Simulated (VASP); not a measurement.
Input of a VASP 6.6.1 run:

File POSCAR:

```
C14N
1.0
    7.1076060000      0.0000000000      0.0000000000
    0.0000000000      3.5538030000      0.0000000000
    0.0000000000      0.0000000000      3.5538030000
C N
14 1
Direct
    0.9927090000      0.0056900000      0.9837810000
    0.4859580000      0.9195790000      0.0431080000
    0.1192900000      0.2454100000      0.2383310000
    0.2490360000      0.4726160000      0.0222390000
    0.7598450000      0.4465650000      0.9825930000
    0.3662340000      0.7755140000      0.2964560000
    0.9042340000      0.7501240000      0.2258190000
    0.2559320000      0.0097290000      0.5028060000
    0.7569620000      0.9595020000      0.5027640000
    0.3670210000      0.2220970000      0.7673550000
    0.8677580000      0.2175250000      0.7188000000
    0.0126460000      0.5348000000      0.5051850000
    0.1292450000      0.6915760000      0.7645310000
    0.6138400000      0.7748390000      0.7849690000
    0.4940780000      0.4742010000      0.4977380000
```

File INCAR.step1:

```
SYSTEM = C14N
PREC = Accurate
ENCUT = 520
EDIFF = 1E-5
ISMEAR = 1
SIGMA = 0.05
LREAL = Auto
LASPH = .TRUE.
NELM = 150
ALGO = Normal
ISIF = 2
LWAVE = .TRUE.
LCHARG = .FALSE.
ISPIN = 2
MAGMOM = 0 0.47 0 0 0.47 0.47 0 0 0.47 0.47 0 0 0 0.47 0.47
LORBIT = 11
NBANDS = 48
GGA = PE
```

File INCAR.step2:

```
SYSTEM = C14N
PREC = Accurate
ENCUT = 520
EDIFF = 1E-6
ISMEAR = 1
SIGMA = 0.05
LREAL = Auto
LASPH = .TRUE.
NELM = 150
ALGO = Normal
ISIF = 2
LWAVE = .FALSE.
LCHARG = .FALSE.
ISPIN = 2
MAGMOM = 0 0.47 0 0 0.47 0.47 0 0 0.47 0.47 0 0 0 0.47 0.47
LORBIT = 11
GGA = PE
LHFCALC = .TRUE.
AEXX = 0.25
PRECFOCK = Fast
NBANDS = 48
ISTART = 1
```

Contents of KPOINTS:

```
Automatic mesh
0
Gamma
  2 2 2
  0.5 0.5 0.5
```

Potentials or basis: VASP PAW PBE potentials, release 64 (C, N).

Run with:

```console
$ cat potpaw_PBE.64/C/POTCAR potpaw_PBE.64/N/POTCAR > POTCAR
$ cp INCAR.step1 INCAR
$ mpirun -np 1 vasp_std > vasp.out
$ cp INCAR.step2 INCAR
$ mpirun -np 1 vasp_std > vasp.out
```

**Question.** What does it give for the largest force?

**Answer.** 10.395 eV/Å.

**Question.** Estimate the site moments.

**Answer.** C -0.00, +0.32, +0.00, +0.06, +0.36, -0.03, +0.02, -0.21, -0.02, +0.01, +0.03, -0.01 (each value once); N +0.15 μB.

**Question.** What does it give for the net moment?

**Answer.** 1.00 μB per cell.

Stress tensor (GPa, compression positive):
```
 16.88  -1.07 -10.73
 -1.07   8.87  10.17
-10.73  10.17   4.36
```

Caveat: the k points lie up to 0.88 Å⁻¹ apart; the PAW data sets were made with another functional, which shifts forces and pressure a little.

Cost: the PBE0 single point behind this (15 atoms in its input) needed 27 min on one MPI rank of Intel Xeon (Emerald Rapids). The host was shared, so the time is rough.
